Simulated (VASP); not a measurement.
Input of a VASP 6.6.1 run:

File INCAR:

```
SYSTEM = CaF2
  ALGO = Normal
  EDIFF = 1E-6
  ENCUT = 600
  GGA = PE
  GGA_COMPAT = .FALSE.
  ISIF = 2
  ISMEAR = 0
  LASPH = .TRUE.
  LCHARG = .FALSE.
  LREAL = .FALSE.
  LWAVE = .FALSE.
  NBANDS = 19
  NELM = 120
  PREC = Accurate
  SIGMA = 0.05
```

The input KPOINTS:

```
k-points
0
G
  8 8 8
  0 0 0
```

Contents of POSCAR:

```
CaF2
1.0
    0.0000000000      2.7552183365      2.7001139698
    2.7552183365      0.0000000000      2.7001139698
    2.7552183365      2.7552183365      0.0000000000
Ca F
1 2
Direct
    0.0000000000      0.0000000000      0.0000000000
    0.2500000000      0.2500000000      0.2500000000
    0.7500000000      0.7500000000      0.7500000000
```

Potentials or basis: VASP PAW PBE potentials, release 64 (Ca_sv, F).

The run is started by

```bash
$ cat potpaw_PBE.64/Ca_sv/POTCAR potpaw_PBE.64/F/POTCAR > POTCAR
$ mpirun -np 1 vasp_std > vasp.out
```

**Question.** Predict the band gap on the k mesh.

**Answer.** 7.16 eV (least direct gap 7.40 eV).

**Question.** Estimate the pressure.

**Answer.** 1.9 GPa.

Stress tensor (GPa, compression positive):
```
1.11 0.00 0.00
0.00 1.11 0.00
0.00 0.00 3.45
```

Caveat: the cell differs from its parent crystal (strain -0.0200 x Voigt [0, 0, 1, 0, 0, 0]). A k mesh can miss the band edges.

The PBE single point behind this (3 atoms in its input) took 75 s of wall time on one MPI rank of Intel Xeon 8259CL. The host was shared with other jobs.
